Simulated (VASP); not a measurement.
The system is Cr.

```xyz
3
Lattice="3.4413 0.0000 0.0000 -1.7206 2.9802 0.0000 0.0000 0.0000 3.9042" Properties=species:S:1:pos:R:3 pbc="T T T"
Cr    0.7757    0.0000    1.3014
Cr   -0.3878    0.6717    2.6028
Cr    1.3328    2.3085    0.0000
```

* Program: VASP 6.6.1
* Task: relaxation of cell and atoms
* Functional: r2SCAN
* Potentials or basis: VASP PAW PBE potentials, release 64 (Cr_pv)
* Cutoff: 600 eV
* k mesh: 6 × 6 × 4
* Occupations: gaussian, width 0.1 eV
* Spin: no spin polarisation

At the start: pressure 24.3 GPa; volume 13.35 Å³/atom.

Q: Where does the relaxation end?

A: Over 22 steps the energy falls by 1927.7 meV/atom and the volume is 11.34 Å³/atom (-15.0 %); space group R-3m (No. 166, to 0.05 Å).

The path:
```csv
step,energy change (eV),largest force (eV/Å),pressure (GPa),volume (Å³)
1,0.0000,6.0618,24.34,40.04
2,-0.4022,0.3689,-33.58,52.91
3,-1.3601,1.4142,-18.82,45.61
4,-1.3672,1.5271,-17.46,45.27
5,-2.4818,1.1967,-5.10,38.96
6,-2.6853,0.6091,9.77,35.92
7,-3.1205,0.8929,2.81,36.52
8,-3.1975,2.1740,2.14,36.82
9,-3.4750,2.4097,-1.14,37.21
10,-4.0596,2.5972,-5.76,37.73
11,-4.4406,2.5815,-5.46,37.05
12,-5.3819,1.9451,-1.55,34.96
13,-4.4423,2.0027,48.82,30.49
14,-5.6581,1.2118,3.56,33.82
15,-5.6922,0.6602,8.51,33.14
16,-5.7551,0.0320,-3.92,34.56
17,-5.7565,0.1072,-2.40,34.37
18,-5.7762,0.0247,-0.32,34.09
19,-5.7807,0.1237,1.26,33.88
20,-5.7826,0.0791,-0.65,34.10
21,-5.7827,0.0859,-0.35,34.07
22,-5.7832,0.0350,0.07,34.02
```

Final structure:
```yaml
crystal:
  lattice:
    - [3.95800, 0.00000, 0.00000]
    - [-1.97900, 3.42773, 0.00000]
    - [0.00000, 0.00000, 2.50736]
  atoms:
    - { symbol: Cr, position: [0.33285, 0.00000, 0.33333] }
    - { symbol: Cr, position: [0.00000, 0.33285, 0.66667] }
    - { symbol: Cr, position: [0.66715, 0.66715, 0.00000] }
```

Caveat: the k points lie up to 0.63 Å⁻¹ apart in the final cell; the volume moved by over 15 % at a fixed basis, so the end points are rough; the PAW data sets were made with another functional, which shifts forces and pressure a little; the run has no spin polarisation.

Run time: the r2SCAN cell relaxation behind this (3 atoms in its input) needed 20 min of wall time on one MPI rank of Intel Xeon 6975P-C (Granite Rapids). Command: `mpirun -np 1 vasp_std > vasp.out`. The host was shared with other jobs.
